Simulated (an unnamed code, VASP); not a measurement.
## One calculation of Sn, two programs

```xyz
1
Lattice="-1.8222 1.7564 1.9868 1.8222 -1.7564 1.9868 1.8222 1.7564 -1.9868" Properties=species:S:1:pos:R:3 pbc="T T T"
Sn    0.0000    0.0000    0.0000
```

Change from the starting cell: strain +0.0150 x Voigt [0, 1, 0, 0, 0, 0], atoms carried along.

Alike in both runs: task single point; functional PBEsol; dispersion D3(BJ); k mesh 24 × 24 × 24; occupations gaussian, width 0.15 eV; no spin polarisation.

|  | VASP | unnamed code |
| --- | --- | --- |
| version | VASP 6.6.1 | unnamed code |
| potentials or method | VASP PAW PBE potentials, release 64 (Sn_d) | scalar-relativistic, plane waves, PAW |
| plane-wave cutoff (eV) | 520 | 420 |
| valence electrons in the cell | 14 | 14 |

VASP gave:

* gap on the k mesh at the Fermi level (eV): none
* pressure (GPa): -0.9
* traceless stress, the component that is largest in VASP (GPa): 0.22

Which values does the unnamed code return?

gap on the k mesh at the Fermi level (eV): none; pressure (GPa): -0.9; traceless stress, the component that is largest in VASP (GPa): 0.21.

VASP's potentials were made for PBE, not for PBEsol. A gap of «none» marks a metal or a gap that the smearing closes.

Cost of the runs:

- unnamed code: 31 s of wall time on 1 thread of an Arm Neoverse V1, started by `dft run input.yaml --threads 1 --pin off --max-ram 2560MiB --backend cpu --events-out ev --progress --plain --runs-dir out`.

Each run was timed once on a shared host, so it is rough. A run may also have computed things that aren't shown. The unnamed code was a development build. These times show the scale of the cost.
